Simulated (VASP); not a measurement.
# Rb (Im-3m) in VASP: relaxation of cell and atoms with LDA

Aim: the relaxation of cell and atoms of Rb with LDA.

All numbers are computed with VASP 6.6.1; they aren't measurements. Logs are shortened: lines on timing, memory, paths and dates and some standing lists are left out, and cuts for length are marked.

### Step 1. The cell of the first run

The structure is cubic, space group Im-3m (No. 229). Conventional cell: a = 5.585 Å, b = 5.585 Å, c = 5.585 Å, α = 90.00°, β = 90.00°, γ = 90.00°.

### Step 2. Relaxation of cell and atoms, LDA

Input file INCAR:

```
SYSTEM = Rb
PREC = Accurate
ENCUT = 500
EDIFF = 1E-7
ISMEAR = -1
SIGMA = 0.1
LREAL = .FALSE.
LASPH = .TRUE.
NELM = 120
ALGO = Normal
ISIF = 3
LWAVE = .FALSE.
LCHARG = .FALSE.
GGA = CA
IBRION = 2
NSW = 80
EDIFFG = -0.01
GGA_COMPAT = .FALSE.
NELMIN = 4
```

Input file KPOINTS:

```
regular mesh
0
G
  8 8 8
  0 0 0
```

Input file POSCAR:

```
Rb
1.0
   -2.7925000000      2.7925000000      2.7925000000
    2.7925000000     -2.7925000000      2.7925000000
    2.7925000000      2.7925000000     -2.7925000000
Rb
1
Direct
    0.0000000000      0.0000000000      0.0000000000
```

Potentials or basis: VASP PAW LDA potentials, release 64 (Rb_sv).

Run with:

```
$ cat potpaw_LDA.64/Rb_sv/POTCAR > POTCAR
$ mpirun -np 1 vasp_std > vasp.out
```

OUTCAR:

```text
SYSTEM = Rb
   PREC = Accurate
   ENCUT = 500
   EDIFF = 1E-7
   ISMEAR = -1
   LREAL = .FALSE.
   LASPH = .TRUE.
   NELM = 120
   ISIF = 3
   GGA = CA
   IBRION = 2
   NSW = 80
   EDIFFG = -0.01
   NELMIN = 4

 ion  position               nearest neighbor table
   1  0.000  0.000  0.000-

  LATTYP: Found a body centered cubic cell.
 ALAT       =     5.5850000000

  Lattice vectors:

 A1 = (  -2.7925000000,   2.7925000000,   2.7925000000)
 A2 = (   2.7925000000,  -2.7925000000,   2.7925000000)
 A3 = (   2.7925000000,   2.7925000000,  -2.7925000000)

Analysis of symmetry for initial positions (statically):
=====================================================================
 Subroutine PRICEL returns:
 Original cell was already a primitive cell.

 Routine SETGRP: Setting up the symmetry group for a
 body centered cubic supercell.

 Subroutine GETGRP returns: Found 48 space group operations
 (whereof 48 operations were pure point group operations)
 out of a pool of 48 trial point group operations.

The static configuration has the point symmetry O_h .

Analysis of symmetry for dynamics (positions and initial velocities):
=====================================================================
 Subroutine PRICEL returns:
 Original cell was already a primitive cell.

 Routine SETGRP: Setting up the symmetry group for a
 body centered cubic supercell.

 Subroutine GETGRP returns: Found 48 space group operations
 (whereof 48 operations were pure point group operations)
 out of a pool of 48 trial point group operations.

The dynamic configuration has the point symmetry O_h .

 Subroutine INISYM returns: Found 48 space group operations
 (whereof 48 operations are pure point group operations),
 and found     1 'primitive' translations

----------------------------------------------------------------------------------------

                                     Primitive cell

  volume of cell :      87.1043

  direct lattice vectors                    reciprocal lattice vectors
    -2.792500000  2.792500000  2.792500000     0.000000000  0.179051030  0.179051030
     2.792500000 -2.792500000  2.792500000     0.179051030  0.000000000  0.179051030
     2.792500000  2.792500000 -2.792500000     0.179051030  0.179051030  0.000000000

  length of vectors
     4.836751880  4.836751880  4.836751880     0.253216394  0.253216394  0.253216394

  position of ions in fractional coordinates (direct lattice)
     0.000000000  0.000000000  0.000000000

  ion indices of the primitive-cell ions
   primitive index   ion index
                 1           1

----------------------------------------------------------------------------------------

 KPOINTS: regular mesh

Automatic generation of k-mesh.
 Grid dimensions read from file:
 generate k-points for:    8    8    8

 Generating k-lattice:

  Cartesian coordinates                     Fractional coordinates (reciprocal lattice)
     0.000000000  0.022381379  0.022381379     0.125000000  0.000000000  0.000000000
     0.022381379  0.000000000  0.022381379     0.000000000  0.125000000  0.000000000
     0.022381379  0.022381379  0.000000000     0.000000000  0.000000000  0.125000000

  Length of vectors
     0.031652049  0.031652049  0.031652049

  Shift w.r.t. Gamma in fractional coordinates (k-lattice)
     0.000000000  0.000000000  0.000000000

 Subroutine IBZKPT returns following result:
 ===========================================

 Found     29 irreducible k-points:

 Following reciprocal coordinates:
            Coordinates               Weight
  0.000000  0.000000  0.000000      1.000000
  0.125000  0.000000  0.000000     12.000000
  0.250000  0.000000  0.000000     12.000000
  0.375000  0.000000  0.000000     12.000000
  0.500000  0.000000  0.000000      6.000000
  0.125000  0.125000  0.000000     24.000000
[... 16 lines left out ...]
 -0.250000  0.250000  0.250000      6.000000
 -0.375000  0.375000  0.250000     24.000000
 [... further k-points ...]
   k-points           NKPTS =     29   k-points in BZ     NKDIM =     29   number of bands    NBANDS=      8
   number of dos      NEDOS =    301   number of ions     NIONS =      1
   total plane-waves  NPLWV =  46656
   dimension x,y,z NGX =    36 NGY =   36 NGZ =   36
   dimension x,y,z NGXF=    72 NGYF=   72 NGZF=   72
   ions per type =               1
   NGX,Y,Z   is equivalent  to a cutoff of  12.37, 12.37, 12.37 a.u.
   NGXF,Y,Z  is equivalent  to a cutoff of  24.75, 24.75, 24.75 a.u.
 SYSTEM =  Rb
   PREC   = accura    normal or accurate (medium, high low for compatibility)
   ISTART =      0    job   : 0-new  1-cont  2-samecut
   ICHARG =      2    charge: 1-file 2-atom 10-const
   ISPIN  =      1    spin polarized calculation?
   LNONCOLLINEAR =      F non collinear calculations
   LSORBIT =      F    spin-orbit coupling
   LASPH  =      T    aspherical Exc in radial PAW
   ENCUT  =  500.0 eV  36.75 Ry    6.06 a.u.   8.82  8.82  8.82*2*pi/ulx,y,z
   NELM   =    120;   NELMIN=  4; NELMDL= -5     # of ELM steps
   EDIFF  = 0.1E-06   stopping-criterion for ELM
   LREAL  =      F    real-space projection
   EDIFFG = -.1E-01   stopping-criterion for IOM
   NSW    =     80    number of steps for IOM
   IBRION =      2    ionic relax: 0-MD 1-quasi-New 2-CG
   NFREE  =      1    steps in history (QN), initial steepest desc. (CG)
   ISIF   =      3    stress and relaxation
   ISYM   =      2    0-nonsym 1-usesym 2-fastsym
   POTIM  = 0.5000    time-step for ionic-motion
   TEBEG  =    0.0;   TEEND  =   0.0 temperature during run
   PSTRESS=    0.0 pullay stress
   NELECT =       9.0000    total number of electrons
   NUPDOWN=      -1.0000    fix difference up-down
   EMIN   =  10.00;   EMAX   =-10.00  energy-range for DOS
   EFERMI =   0.00;   METHOD = LEGACY
   ISMEAR =    -1;   SIGMA  =   0.10  broadening in eV -4-tet -1-fermi 0-gaus
   EFERMI_NEDOS =   21; number of points for ismear=-14 and -15
   IALGO  =     38    algorithm
   IMIX   =      4    mixing-type and parameters
     AMIX     =   0.40;   BMIX     =  1.00
     AMIX_MAG =   1.60;   BMIX_MAG =  1.00
  volume/ion in A,a.u.               =      87.10       587.81
  Fermi-wavevector in a.u.,A,eV,Ry     =   0.768203  1.451693  8.029279  0.590135
  Thomas-Fermi vector in A             =   1.868925
   LORBIT       =      0    0 simple, 1 ext, 2 COOP (PROOUT), +10 PAW based schemes
   GGA     = CA    functional components
   LHFCALC =     F    Hartree Fock is set to
   AEXX    =    0.0000 exact exchange contribution
   IVDW    =     0    specifies the selected vdW correction
   LEPSILON=     F    determine dielectric tensor
   LRPA    =     F    only Hartree local field effects (RPA)
 conjugate gradient relaxation of ions
 non-spin polarized calculation
  energy-cutoff  :      500.00
  volume of cell :       87.10
 maximum number of plane-waves:      2234
   NGX = 17   NGY = 17   NGZ = 17

--------------------------------------- Ionic step        1  -------------------------------------------

 number of electron       9.0000000 magnetization

 Free energy of the ion-electron system (eV)
  ---------------------------------------------------
  ext. energy  EPLUGINS =         0.00000000
  ---------------------------------------------------
  free energy    TOTEN  =        -1.06205366 eV

  energy without entropy =       -1.02874739  energy(sigma->0) =       -1.04540053

------------------------ aborting loop because EDIFF is reached ----------------------------------------

  FORCE on cell =-STRESS in cart. coord.  units (eV):
  Direction    XX          YY          ZZ          XY          YZ          ZX
  --------------------------------------------------------------------------------------
  -------------------------------------------------------------------------------------
  Total       -0.1771847     -0.1771847     -0.1771847     -0.0000000     -0.0000000      0.0000000
  in kB       -3.2590976     -3.2590976     -3.2590976     -0.0000000     -0.0000000      0.0000000
  external PRESSURE =      -3.2590976 kB  Pullay stress =       0.0000000 kB
[... 20 lines left out ...]
  energy  without entropy=       -1.0287473946  energy(sigma->0) =       -1.04540053

--------------------------------------- Ionic step        2  -------------------------------------------

 number of electron       9.0000000 magnetization

 E-fermi :  -0.0548     XC(G=0):  -5.8573

 val. band max:       -0.0690261868   @ k =   0.2500   0.2500   0.0000
 cond. band min:       0.0138869150   @ k =   0.3750   0.1250   0.0000
 fundamental gap:      0.0829131019
 Fermi energy:        -0.0548247453

 k-point     1 :       0.0000    0.0000    0.0000
  band No.  band energies     occupation
      1     -28.8126      2.00000
      2     -12.9051      2.00000
      3     -12.9051      2.00000
      4     -12.9051      2.00000
      5      -2.1318      2.00000
      6       3.5863      0.00000
      7       3.5863      0.00000
      8       3.5863      0.00000
[... 320 lines left out ...]
  energy  without entropy=       -1.0390019039  energy(sigma->0) =       -1.05554080

--------------------------------------- Ionic step        4  -------------------------------------------

 number of electron       9.0000000 magnetization

 Free energy of the ion-electron system (eV)
  ---------------------------------------------------
  ext. energy  EPLUGINS =         0.00000000
  ---------------------------------------------------
  free energy    TOTEN  =        -1.07238098 eV

  energy without entropy =       -1.03930671  energy(sigma->0) =       -1.05584385

 E-fermi :   0.1589     XC(G=0):  -6.0947

 val. band max:        0.1523081499   @ k =   0.2500   0.2500   0.0000
 cond. band min:       0.2221839845   @ k =   0.3750   0.1250   0.0000
 fundamental gap:      0.0698758346
 Fermi energy:         0.1589066460

 k-point     1 :       0.0000    0.0000    0.0000
  band No.  band energies     occupation
      1     -28.5602      2.00000
      2     -12.6390      2.00000
      3     -12.6390      2.00000
      4     -12.6390      2.00000
      5      -2.0435      2.00000
      6       3.8745      0.00000
      7       3.8745      0.00000
      8       3.8745      0.00000
[... 281 lines left out ...]
  FREE ENERGIE OF THE ION-ELECTRON SYSTEM (eV)
  ---------------------------------------------------
  free  energy   TOTEN  =        -1.0723809841 eV

  energy  without entropy=       -1.0393067118  energy(sigma->0) =       -1.05584385

 reached required accuracy - stopping structural energy minimisation
```

Run time: 45 s. Hardware: 1 thread of Intel Xeon 8481C, shared host; peak memory 0.18 GiB.

What came out:

* Free energy: -1.0724 eV
* Relaxed volume: 77.73 Å³/atom
* Relaxed cell: a = 4.657 Å, b = 4.657 Å, c = 4.657 Å, α = 109.47°, β = 109.47°, γ = 109.47°
* Space group after relaxing (to 0.1 Å): Im-3m (No. 229)
* Energy gained by relaxing: 10.3 meV/atom
* Ionic steps: 4
* Pressure after relaxing: 0.0 GPa
* Band gap on the k mesh: zero (an odd number of electrons rules out a gap without spin polarisation)

The path:
| step | energy change (eV) | largest force (eV/Å) | pressure (GPa) | volume (Å³) |
| --- | --- | --- | --- | --- |
| 1 | 0.0000 | 0.0000 | -0.33 | 87.10 |
| 2 | -0.0041 | 0.0000 | -0.26 | 84.89 |
| 3 | -0.0100 | 0.0000 | -0.06 | 79.28 |
| 4 | -0.0103 | 0.0000 | 0.00 | 77.73 |

Final structure:
```yaml
crystal:
  lattice:
    - [-2.68844, 2.68844, 2.68844]
    - [2.68844, -2.68844, 2.68844]
    - [2.68844, 2.68844, -2.68844]
  atoms:
    - { symbol: Rb, position: [0.00000, 0.00000, 0.00000] }
```

Levels at points of the mesh, in eV from the Fermi level:
```tsv
k point	band 1	band 2	band 3	band 4	band 5	band 6	band 7	band 8
(0.00, 0.00, 0.00)	-28.72	-12.80	-12.80	-12.80	-2.20	3.72	3.72	3.72
(0.50, 0.00, 0.00)	-28.71	-12.97	-12.85	-12.80	0.16	0.97	2.54	4.49
(0.50, 0.50, 0.50)	-28.70	-12.92	-12.92	-12.92	1.15	1.15	3.68	3.68
```

LDA usually gives volumes a few per cent too small. Zero-point motion and thermal expansion aren't in these numbers.

The gap in the log of VASP goes by the Fermi energy; the results here count the filled bands.